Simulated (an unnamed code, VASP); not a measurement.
## Two plane-wave programs on Cu5Mo

INCAR

```
ALGO = Normal ; EDIFF = 1E-7
EDIFFG = -0.08 ; ENCUT = 600
GGA = PE ; GGA_COMPAT = F
IBRION = 2 ; ISIF = 3
ISMEAR = 0 ; LASPH = T
LCHARG = F ; LREAL = F
LWAVE = F ; NELM = 120
NELMIN = 4 ; NSW = 36
PREC = Accurate ; SIGMA = 0.2
```

The input KPOINTS:

```
k-points
0
Gamma
  4 4 4
```

POSCAR

```
Cu5Mo
1.0
    0.0000000000      3.3709195700      3.3709195700
    3.3709195700      0.0000000000      3.3709195700
    3.3709195700      3.3709195700      0.0000000000
Cu Mo
5 1
Direct
    0.3758018000      0.8725945900      0.3758018000
    0.3758018000      0.3758018000      0.3758018000
    0.7500000000      0.7500000000      0.7500000000
    0.8725945900      0.3758018000      0.3758018000
    0.3758018000      0.3758018000      0.8725945900
    0.0000000000      0.0000000000      0.0000000000
```

Input for the unnamed code:

```yaml
crystal:
  lattice:
    - [0.0, 3.37091957, 3.37091957]
    - [3.37091957, 0.0, 3.37091957]
    - [3.37091957, 3.37091957, 0.0]
  atoms:
    - { symbol: Cu, position: [0.3758018, 0.87259459, 0.3758018] }
    - { symbol: Cu, position: [0.3758018, 0.3758018, 0.3758018] }
    - { symbol: Cu, position: [0.75, 0.75, 0.75] }
    - { symbol: Cu, position: [0.87259459, 0.3758018, 0.3758018] }
    - { symbol: Cu, position: [0.3758018, 0.3758018, 0.87259459] }
    - { symbol: Mo, position: [0.0, 0.0, 0.0] }
basis:
  ecutwfc: 420
kpoints:
  mp_grid: { grid: [4, 4, 4] }
hamiltonian:
  xc: pbe
scf:
  occupations: { method: gaussian, width: 0.2 }
  lower_state_search: "off"
output:
  forces: true
  stress: true
  eigenvalues: true
relax:
  adjacent_minimum: "off"
  f_tol: 0.08
  max_steps: 16
  cell: { stress_tol: 0.8 }
```

Change from the starting cell: species swapped into the LuCu5 type (F-43m, No. 216).

Alike in both runs: task relaxation of cell and atoms; functional PBE; k mesh 4 × 4 × 4; occupations gaussian, width 0.2 eV; no spin polarisation.

|  | VASP | unnamed code |
| --- | --- | --- |
| version | VASP 6.6.1 | unnamed code |
| potentials or method | VASP PAW PBE potentials, release 64 (Cu, Mo_sv), cutoff 600 eV | scalar-relativistic, plane waves, PAW |
| valence electrons in the cell | 69 | 109 |

VASP gave:

* gap on the k mesh at the Fermi level, each at its own relaxed structure (eV): none
* relaxed volume (Å³/atom): 12.87
* relaxed cell length with the largest relative difference (Å): 4.780

Question: Estimate the unnamed code's values.

Answer: gap on the k mesh at the Fermi level, each at its own relaxed structure (eV): none; relaxed volume (Å³/atom): 12.81; relaxed cell length with the largest relative difference (Å): 4.772.

A gap of «none» marks a metal or a gap that the smearing closes. VASP's potentials hold 69 valence electrons a cell and the unnamed code's 109, so a difference there can come from the potentials and not from the codes.

The k mesh is coarse, so the values compare programs but aren't converged.

Time and hardware:

- unnamed code: 11 s of wall time on 1 thread of an Intel Xeon Platinum 8488C (Sapphire Rapids), started by `dft run input.yaml --threads 1 --pin off --max-ram 2560MiB --backend cpu --events-out ev --progress --plain --runs-dir out`.

Each run was timed once on a shared host, so it is rough. The unnamed code's time covers its whole relaxation, of 4 steps. The unnamed code was a development build. These times show the scale of the cost.
